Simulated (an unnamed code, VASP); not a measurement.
**BeTeS4 in VASP and in the unnamed code**

```
Be Te S
1.0
     6.59663    0.00000    0.00000
    -3.29831    5.71285    0.00000
     0.00000    0.00000    3.00252
Be Te S
1 1 4
Cartesian
  0.0000 3.8086 0.0000
  0.0000 0.0000 0.0000
  3.2983 1.9043 0.0000
  3.2983 -0.2787 1.5013
  5.1889 2.9958 1.5013
  1.4078 2.9958 1.5013
```

Change from the starting cell: species swapped into the TmAlCo4 type (P-6m2, No. 187).

Alike in both runs: functional PBE; k mesh 3 × 3 × 3; occupations gaussian, width 0.15 eV; no spin polarisation.

The unnamed code relaxed the structure, and its values are those at the end. VASP's run is a single point on that final structure, the one shown.

|  | VASP | unnamed code |
| --- | --- | --- |
| version | VASP 6.6.1 | unnamed code |
| potentials or method | VASP PAW PBE potentials, release 64 (Be, Te, S) | scalar-relativistic, plane waves, PAW |
| plane-wave cutoff (eV) | 600 | 420 |
| valence electrons in the cell | 32 | 42 |

|  | VASP | unnamed code | unnamed code less VASP |
| --- | --- | --- | --- |
| gap on the k mesh at the Fermi level (eV) | none | none | - |
| pressure (GPa) | -0.1 | 0.0 | +0.06 |

A gap of «none» marks a metal or a gap that the smearing closes. VASP's potentials hold 32 valence electrons a cell and the unnamed code's 42, so a difference there can come from the potentials and not from the codes.

The k mesh is coarse, so the values compare programs but aren't converged. Neither program's run includes spin-orbit coupling.

Run times:

- unnamed code: 45 s of wall time on 1 thread of an AMD EPYC 7R43 (Zen 3), started by `dft run input.yaml --threads 1 --pin off --max-ram 2560MiB --backend cpu --events-out ev --progress --plain --runs-dir out`.

Each run was timed once on a shared host, so it is rough. The unnamed code's time covers its whole relaxation, of 15 steps. The unnamed code was a development build. These times show the scale of the cost.
